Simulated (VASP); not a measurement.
# PbS2 (R3m) in VASP: a series of runs

PbS2 is run at these levels: PBE; tasks: single point.

All numbers are computed with VASP 6.6.1; they aren't measurements. Logs are shortened: lines on timing, memory, paths and dates and some standing lists are left out, and cuts for length are marked.

### Step 1. The cell of the first run

It takes space group R3m (No. 160, trigonal). Conventional cell: a = 3.831 Å, b = 3.831 Å, c = 16.217 Å, α = 90.00°, β = 90.00°, γ = 120.00°. Pb (site symmetry 3m) has 6 S at 2.76 to 2.80 Å within 3.6 Å. S (site symmetry 3m) has 3 Pb at 2.80 Å and 10 S at 3.01 to 3.83 Å within 3.9 Å. S (site symmetry 3m) has 3 Pb at 2.76 Å and 4 S at 3.01 to 3.37 Å within 3.6 Å.

### Step 2. Single point, PBE

INCAR

```
PREC     = Accurate       # precision mode
ENCUT    = 500            # plane-wave cutoff, eV
EDIFF    = 1E-6           # SCF threshold, eV
ISMEAR   = -1             # smearing method
SIGMA    = 0.02           # smearing width, eV
LREAL    = False          # projectors in reciprocal space
LASPH    = True           # aspherical terms in the spheres
NELM     = 120            # most SCF steps
ALGO     = Normal         # electronic algorithm
ISIF     = 2              # what is computed and relaxed
LWAVE    = False          # write WAVECAR
LCHARG   = True           # write CHGCAR
GGA      = PE             # functional
LELF     = True           # ELF
LVHAR    = True         
NBANDS   = 20             # bands
GGA_COMPAT= False
```

KPOINTS

```
Automatic mesh
0
Gamma
  6 6 6
```

POSCAR

```
PbS2
1.0
    1.9156248489      1.1059865221      5.4056713763
   -1.9156248489      1.1059865221      5.4056713763
    0.0000000000     -2.2119730443      5.4056713763
Pb S
1 2
Direct
   -0.0012367131     -0.0012367131     -0.0012367131
    0.4378043362      0.4378043362      0.4378043362
    0.2300990436      0.2300990436      0.2300990436
```

Potentials or basis: VASP PAW PBE potentials, release 64 (Pb_d, S).

Run with:

```sh
cat potpaw_PBE.64/Pb_d/POTCAR potpaw_PBE.64/S/POTCAR > POTCAR
mpirun -np 1 vasp_std > vasp.out
```

OUTCAR:

```text
PREC = Accurate
   ENCUT = 500
   EDIFF = 1E-6
   ISMEAR = -1
   LREAL = False
   LASPH = True
   NELM = 120
   ISIF = 2
   GGA = PE

 ion  position               nearest neighbor table
   1  0.999  0.999  0.999-   3 2.76   3 2.76   3 2.76   2 2.80   2 2.80   2 2.80
   2  0.438  0.438  0.438-   1 2.80   1 2.80   1 2.80
   3  0.230  0.230  0.230-   1 2.76   1 2.76   1 2.76

  LATTYP: Found a trigonal (rhomboedric) cell.
 ALAT       =     5.8407283602
 COS(alpha) =     0.7848621113

  Lattice vectors:

 A1 = (   1.9156248489,   1.1059865221,   5.4056713763)
 A2 = (  -1.9156248489,   1.1059865221,   5.4056713763)
 A3 = (   0.0000000000,  -2.2119730443,   5.4056713763)

Analysis of symmetry for initial positions (statically):
=====================================================================
 Subroutine PRICEL returns:
 Original cell was already a primitive cell.

 Routine SETGRP: Setting up the symmetry group for a
 trigonal (rhombohedral) supercell.

 Subroutine GETGRP returns: Found  6 space group operations
 (whereof  6 operations were pure point group operations)
 out of a pool of 12 trial point group operations.

The static configuration has the point symmetry C_3v.

Analysis of symmetry for dynamics (positions and initial velocities):
=====================================================================
 Subroutine PRICEL returns:
 Original cell was already a primitive cell.

 Routine SETGRP: Setting up the symmetry group for a
 trigonal (rhombohedral) supercell.

 Subroutine GETGRP returns: Found  6 space group operations
 (whereof  6 operations were pure point group operations)
 out of a pool of 12 trial point group operations.

The dynamic configuration has the point symmetry C_3v.

 Subroutine INISYM returns: Found  6 space group operations
 (whereof  6 operations are pure point group operations),
 and found     1 'primitive' translations

----------------------------------------------------------------------------------------

                                     Primitive cell

  volume of cell :      68.7165

  direct lattice vectors                    reciprocal lattice vectors
     1.915624849  1.105986522  5.405671376     0.261011440  0.150695025  0.061663633
    -1.915624849  1.105986522  5.405671376    -0.261011440  0.150695025  0.061663633
     0.000000000 -2.211973044  5.405671376     0.000000000 -0.301390050  0.061663633

  length of vectors
     5.840728360  5.840728360  5.840728360     0.307633493  0.307633493  0.307633493

  position of ions in fractional coordinates (direct lattice)
     0.998763287  0.998763287  0.998763287
     0.437804336  0.437804336  0.437804336
     0.230099044  0.230099044  0.230099044

  ion indices of the primitive-cell ions
   primitive index   ion index
                 1           1
                 2           2
                 3           3

----------------------------------------------------------------------------------------

 KPOINTS: Automatic mesh

Automatic generation of k-mesh.
 Grid dimensions read from file:
 generate k-points for:    6    6    6

 Generating k-lattice:

  Cartesian coordinates                     Fractional coordinates (reciprocal lattice)
     0.043501907  0.025115838  0.010277272     0.166666667  0.000000000 -0.000000000
    -0.043501907  0.025115838  0.010277272     0.000000000  0.166666667 -0.000000000
     0.000000000 -0.050231675  0.010277272    -0.000000000 -0.000000000  0.166666667

  Length of vectors
     0.051272249  0.051272249  0.051272249

  Shift w.r.t. Gamma in fractional coordinates (k-lattice)
     0.000000000  0.000000000  0.000000000

 Subroutine IBZKPT returns following result:
 ===========================================

 Found     32 irreducible k-points:

 Following reciprocal coordinates:
            Coordinates               Weight
  0.000000  0.000000  0.000000      1.000000
  0.166667 -0.000000 -0.000000      6.000000
  0.333333 -0.000000 -0.000000      6.000000
  0.500000  0.000000 -0.000000      3.000000
  0.166667  0.166667 -0.000000      6.000000
  0.333333  0.166667 -0.000000     12.000000
[... 16 lines left out ...]
  0.500000  0.500000  0.166667      6.000000
 -0.333333  0.500000  0.166667     12.000000
 [... further k-points ...]
   k-points           NKPTS =     32   k-points in BZ     NKDIM =     32   number of bands    NBANDS=     20
   number of dos      NEDOS =    301   number of ions     NIONS =      3
   total plane-waves  NPLWV = 110592
   dimension x,y,z NGX =    48 NGY =   48 NGZ =   48
   dimension x,y,z NGXF=    96 NGYF=   96 NGZF=   96
   ions per type =               1   2
   NGX,Y,Z   is equivalent  to a cutoff of  13.66, 13.66, 13.66 a.u.
   NGXF,Y,Z  is equivalent  to a cutoff of  27.32, 27.32, 27.32 a.u.
 SYSTEM =  unknown system
   PREC   = accura    normal or accurate (medium, high low for compatibility)
   ISTART =      0    job   : 0-new  1-cont  2-samecut
   ICHARG =      2    charge: 1-file 2-atom 10-const
   ISPIN  =      1    spin polarized calculation?
   LNONCOLLINEAR =      F non collinear calculations
   LSORBIT =      F    spin-orbit coupling
   LASPH  =      T    aspherical Exc in radial PAW
   ENCUT  =  500.0 eV  36.75 Ry    6.06 a.u.  10.65 10.65 10.65*2*pi/ulx,y,z
   NELM   =    120;   NELMIN=  2; NELMDL= -5     # of ELM steps
   EDIFF  = 0.1E-05   stopping-criterion for ELM
   LREAL  =      F    real-space projection
   EDIFFG = 0.1E-04   stopping-criterion for IOM
   NSW    =      0    number of steps for IOM
   IBRION =     -1    ionic relax: 0-MD 1-quasi-New 2-CG
   NFREE  =      0    steps in history (QN), initial steepest desc. (CG)
   ISIF   =      2    stress and relaxation
   ISYM   =      2    0-nonsym 1-usesym 2-fastsym
   POTIM  = 0.5000    time-step for ionic-motion
   TEBEG  =    0.0;   TEEND  =   0.0 temperature during run
   PSTRESS=    0.0 pullay stress
   NELECT =      26.0000    total number of electrons
   NUPDOWN=      -1.0000    fix difference up-down
   EMIN   =  10.00;   EMAX   =-10.00  energy-range for DOS
   EFERMI =   0.00;   METHOD = LEGACY
   ISMEAR =    -1;   SIGMA  =   0.02  broadening in eV -4-tet -1-fermi 0-gaus
   EFERMI_NEDOS =   21; number of points for ismear=-14 and -15
   IALGO  =     38    algorithm
   IMIX   =      4    mixing-type and parameters
     AMIX     =   0.40;   BMIX     =  1.00
     AMIX_MAG =   1.60;   BMIX_MAG =  1.00
  volume/ion in A,a.u.               =      22.91       154.57
  Fermi-wavevector in a.u.,A,eV,Ry     =   1.184074  2.237576 19.075797  1.402031
  Thomas-Fermi vector in A             =   2.320296
   LORBIT       =      0    0 simple, 1 ext, 2 COOP (PROOUT), +10 PAW based schemes
   GGA     = PE    functional components
   LHFCALC =     F    Hartree Fock is set to
   AEXX    =    0.0000 exact exchange contribution
   IVDW    =     0    specifies the selected vdW correction
   LEPSILON=     F    determine dielectric tensor
   LRPA    =     F    only Hartree local field effects (RPA)
 non-spin polarized calculation
  energy-cutoff  :      500.00
  volume of cell :       68.72
 maximum number of plane-waves:      1759
 NGX is ok and might be reduce to    48
   NGX = 21   NGY = 21   NGZ = 21

 number of electron      26.0000000 magnetization

 Free energy of the ion-electron system (eV)
  ---------------------------------------------------
  ext. energy  EPLUGINS =         0.00000000
  ---------------------------------------------------
  free energy    TOTEN  =       -11.23735565 eV

  energy without entropy =      -11.23281480  energy(sigma->0) =      -11.23508523

 E-fermi :   5.6052     XC(G=0):  -9.9453

 val. band max:        5.5669490223   @ k =   0.1667   0.1667  -0.0000
 cond. band min:       5.6127267526   @ k =   0.3333   0.1667  -0.0000
 fundamental gap:      0.0457777303
 Fermi energy:         5.6051744497

 k-point     1 :       0.0000    0.0000    0.0000
  band No.  band energies     occupation
      1     -11.1545      2.00000
      2     -11.1545      2.00000
      3     -11.0833      2.00000
      4     -11.0398      2.00000
      5     -11.0398      2.00000
      6      -8.6137      2.00000
[... 12 lines left out ...]
     19      14.0366      0.00000
     20      14.0559      0.00000

 k-point     2 :       0.1667   -0.0000   -0.0000
  band No.  band energies     occupation
      1     -11.1762      2.00000
      2     -11.1229      2.00000
      3     -11.0820      2.00000
      4     -11.0613      2.00000
      5     -11.0457      2.00000
      6      -8.3218      2.00000
[... 12 lines left out ...]
     19      14.4165      0.00000
     20      14.9083      0.00000

 k-point     3 :       0.3333   -0.0000   -0.0000
  band No.  band energies     occupation
      1     -11.2200      2.00000
      2     -11.1616      2.00000
      3     -11.0610      2.00000
      4     -11.0551      2.00000
      5     -11.0174      2.00000
      6      -7.5694      2.00000
[... 12 lines left out ...]
     19      14.5169      0.00000
     20      15.1028      0.00000

 k-point     4 :       0.5000    0.0000   -0.0000
  band No.  band energies     occupation
      1     -11.2421      2.00000
      2     -11.1988      2.00000
      3     -11.0638      2.00000
      4     -11.0255      2.00000
      5     -10.9958      2.00000
      6      -7.0078      2.00000
[... 12 lines left out ...]
     19      14.9107      0.00000
     20      16.5561      0.00000

 k-point     5 :       0.1667    0.1667   -0.0000
  band No.  band energies     occupation
      1     -11.1762      2.00000
      2     -11.1229      2.00000
      3     -11.0829      2.00000
      4     -11.0609      2.00000
      5     -11.0453      2.00000
      6      -8.2832      2.00000
[... 12 lines left out ...]
     19      14.2627      0.00000
     20      14.4803      0.00000
[... 353 lines left out ...]
      6      -6.7483      2.00000
[... 12 lines left out ...]
     19      14.0960      0.00000
     20      15.1650      0.00000

 k-point    22 :      -0.1667    0.3333    0.1667
  band No.  band energies     occupation
      1     -11.2107      2.00000
      2     -11.1866      2.00000
      3     -11.0769      2.00000
      4     -11.0583      2.00000
      5     -10.9973      2.00000
      6      -6.9924      2.00000
[... 12 lines left out ...]
     19      14.3290      0.00000
     20      15.6705      0.00000

 k-point    23 :       0.5000    0.5000    0.1667
  band No.  band energies     occupation
      1     -11.2190      2.00000
      2     -11.1711      2.00000
      3     -11.0603      2.00000
      4     -11.0545      2.00000
      5     -11.0140      2.00000
      6      -7.0488      2.00000
[... 12 lines left out ...]
     19      14.4995      0.00000
     20      14.9664      0.00000

 k-point    24 :      -0.3333    0.5000    0.1667
  band No.  band energies     occupation
      1     -11.2107      2.00000
      2     -11.1914      2.00000
      3     -11.0762      2.00000
      4     -11.0584      2.00000
      5     -10.9952      2.00000
      6      -6.5484      2.00000
[... 12 lines left out ...]
     19      14.2871      0.00000
     20      14.8619      0.00000

 [... further k-points ...]
[... 5 lines left out ...]
  --------------------------------------------------------------------------------------
  -------------------------------------------------------------------------------------
  Total        1.0466098      1.0466098      0.9358228      0.0000000     -0.0000000      0.0000000
  in kB       24.4024917     24.4024917     21.8194115      0.0000000     -0.0000000      0.0000000
  external PRESSURE =      23.5414650 kB  Pullay stress =       0.0000000 kB

 VOLUME and BASIS-vectors are now :
 -----------------------------------------------------------------------------
  energy-cutoff  :      500.00
  volume of cell :       68.72
      direct lattice vectors                 reciprocal lattice vectors
     1.915624849  1.105986522  5.405671376     0.261011440  0.150695025  0.061663633
    -1.915624849  1.105986522  5.405671376    -0.261011440  0.150695025  0.061663633
     0.000000000 -2.211973044  5.405671376     0.000000000 -0.301390050  0.061663633

 POSITION                                       TOTAL-FORCE (eV/Angst)
 -----------------------------------------------------------------------------------
      0.00000     -0.00000     16.19696         0.000000     -0.000000      0.046531
      0.00000     -0.00000      7.09988         0.000000     -0.000000      0.148786
      0.00000     -0.00000      3.73152         0.000000      0.000000     -0.195317
 -----------------------------------------------------------------------------------
    total drift:                                0.000000      0.000000      0.000432

  FREE ENERGIE OF THE ION-ELECTRON SYSTEM (eV)
  ---------------------------------------------------
  free  energy   TOTEN  =       -11.2373556546 eV

  energy  without entropy=      -11.2328147985  energy(sigma->0) =      -11.23508523
```

Wall time 89 s (1 thread of Intel Xeon (Emerald Rapids), shared host); peak memory 0.32 GiB.

What came out:

* Free energy: -11.2374 eV
* Pressure: 2.4 GPa
* Largest force: 0.195 eV/Å
* Band gap on the k mesh: zero (bands 13 and 14 overlap by 1.11 eV)

Forces in eV/Å, atoms in the order of the input:
```
Pb   0.000  0.000  0.047
S    0.000  0.000  0.149
S    0.000  0.000 -0.195
```

Caveat: spin-orbit coupling is left out, which moves the levels of the heavy elements.

### Step 3. Single point, PBE

INCAR

```
PREC = Accurate ; ENCUT = 500
EDIFF = 1E-6 ; ISMEAR = 1
SIGMA = 0.5 ; LREAL = False
LASPH = True ; NELM = 120
ALGO = Normal ; ISIF = 2
LWAVE = False ; LCHARG = False
GGA = PE ; NBANDS = 20
GGA_COMPAT = False
```

KPOINTS is that of step 2.

POSCAR is that of step 2.

Potentials or basis: VASP PAW PBE potentials, release 64 (Pb_d, S).

Run with:

```sh
cat potpaw_PBE.64/Pb_d/POTCAR potpaw_PBE.64/S/POTCAR > POTCAR
mpirun -np 1 vasp_std > vasp.out
```

Run time: 2.8 min. Hardware: 1 thread of Intel Xeon 8481C, shared host; peak memory 0.32 GiB.

Results (log left out):

| Property | Result |
| --- | --- |
| Free energy | -11.2383 eV |
| Pressure | 2.4 GPa |
| Largest force | 0.199 eV/Å |
| Band gap on the k mesh | zero (bands 13 and 14 overlap by 1.11 eV) |

Forces in eV/Å, atoms in the order of the input:
```
Pb   0.000  0.000  0.016
S    0.000  0.000  0.183
S    0.000  0.000 -0.199
```

Stress tensor (GPa, compression positive):
```
2.58 0.00 0.00
0.00 2.58 0.00
0.00 0.00 1.99
```

Levels at points of the mesh, in eV from the Fermi level:
```tsv
k point	band 11	band 12	band 13	band 14	band 15	band 16
(0.00, 0.00, 0.00)	-1.17	-0.98	-0.98	-0.62	4.63	4.73
(0.50, 0.00, 0.00)	-2.07	-1.98	-1.95	0.37	2.35	4.70
(0.50, 0.50, 0.00)	-2.90	-1.89	-0.33	0.84	3.46	4.24
(0.50, 0.50, 0.50)	-1.77	-0.37	-0.37	1.09	3.71	4.39
```

Caveat: spin-orbit coupling is left out, which moves the levels of the heavy elements.

### Step 4. Single point, PBE

INCAR

```
SYSTEM = PbS2
PREC = Accurate
ENCUT = 500
EDIFF = 1E-6
ISMEAR = -1
SIGMA = 0.2
LREAL = .FALSE.
LASPH = .TRUE.
NELM = 120
ALGO = Normal
ISIF = 2
LWAVE = .FALSE.
LCHARG = .FALSE.
GGA = PE
NBANDS = 20
GGA_COMPAT = .FALSE.
```

KPOINTS

```
Automatic mesh
0
G
  6 6 6
  0 0 0
```

POSCAR is that of step 3.

Run with:

```sh
cat potpaw_PBE.64/Pb_d/POTCAR potpaw_PBE.64/S/POTCAR > POTCAR
mpirun -np 1 vasp_std > vasp.out
```

Wall time 94 s (1 thread of Intel Xeon (Emerald Rapids), shared host); peak memory 0.31 GiB.

The run converged. Its results:

```yaml
Free_energy: -11.3603 eV
Pressure: 3.1 GPa
Largest_force: 0.265 eV/Å
Band_gap_on_the_k_mesh: zero (bands 13 and 14 overlap by 1.11 eV)
```

Forces on the atoms (eV/Å):
```
Pb   0.000  0.000  0.032
S    0.000  0.000  0.233
S    0.000  0.000 -0.265
```

Stress tensor (GPa, compression positive):
```
3.33 0.00 0.00
0.00 3.33 0.00
0.00 0.00 2.58
```

Levels at points of the mesh, in eV from the Fermi level:
```tsv
k point	band 10	band 11	band 12	band 13	band 14	band 15	band 16	band 17
(0.00, 0.00, 0.00)	-1.33	-1.16	-0.99	-0.99	-0.62	4.63	4.74	4.74
(0.50, 0.00, 0.00)	-2.75	-2.07	-1.97	-1.95	0.37	2.36	4.70	5.79
(0.50, 0.50, 0.00)	-3.06	-2.90	-1.89	-0.33	0.84	3.46	4.25	4.83
(0.50, 0.50, 0.50)	-1.77	-1.77	-0.37	-0.37	1.10	3.71	4.39	4.39
```

Caveat: the cell stands under pressure; spin-orbit coupling is left out, which moves the levels of the heavy elements.

### Step 5. Overview

```csv
smearing,gap on the mesh (eV),pressure (GPa),largest force (eV/Å)
fermi-dirac 0.02 eV,none,2.4,0.20
methfessel-paxton 0.5 eV,none,2.4,0.20
fermi-dirac 0.2 eV,none,3.1,0.26
```

Alike in all rows: task single point; level PBE; potentials or basis VASP PAW PBE potentials, release 64 (Pb_d, S); no spin polarisation; cell as given; k mesh 6 × 6 × 6; cutoff (eV) 500.

Caveats: spin-orbit coupling is left out, which moves the levels of the heavy elements; the cell stands under pressure (at least some runs).

Total energies depend on the potentials used, so only differences within one code and one set of settings carry meaning.

The gap in the log of VASP goes by the Fermi energy; the results here count the filled bands.